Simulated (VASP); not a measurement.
Here is a VASP 6.6.1 calculation.

INCAR

```
PREC     = Accurate       # precision mode
ENCUT    = 520            # plane-wave cutoff, eV
EDIFF    = 1E-6           # SCF threshold, eV
ISMEAR   = -1             # smearing method
SIGMA    = 0.1            # smearing width, eV
LREAL    = F              # projectors in reciprocal space
LASPH    = T              # aspherical terms in the spheres
NELM     = 80             # most SCF steps
ALGO     = Normal         # electronic algorithm
ISIF     = 2              # what is computed and relaxed
LWAVE    = F              # write WAVECAR
LCHARG   = F              # write CHGCAR
GGA      = PE             # functional
NBANDS   = 14             # bands
```

KPOINTS

```
Automatic mesh
0
Gamma
  8 8 8
```

The input POSCAR:

```
NaI
1.0
    0.0000000000      3.2650000000      3.2650000000
    3.2650000000      0.0000000000      3.2650000000
    3.2650000000      3.2650000000      0.0000000000
Na I
1 1
Direct
   -0.0030627871      0.0030627871      0.0030627871
    0.5000000000      0.5000000000      0.5000000000
```

Potentials or basis: VASP PAW PBE potentials, release 64 (Na_pv, I).

Command:

```bash
$ cat potpaw_PBE.64/Na_pv/POTCAR potpaw_PBE.64/I/POTCAR > POTCAR
$ mpirun -np 1 vasp_std > vasp.out
```

(1) Estimate the band gap on the k mesh.

(2) What does it give for the pressure?

(3) Estimate the largest force.

Results:

(1) 3.57 eV.

(2) 0.0 GPa.

(3) 0.015 eV/Å.

Caveat: spin-orbit coupling is left out, which moves the levels of the heavy elements.

Run time: the PBE single point behind this (2 atoms in its input) needed 22 s of wall time on one MPI rank of Intel Xeon 6975P-C (Granite Rapids). The host was shared with other jobs.
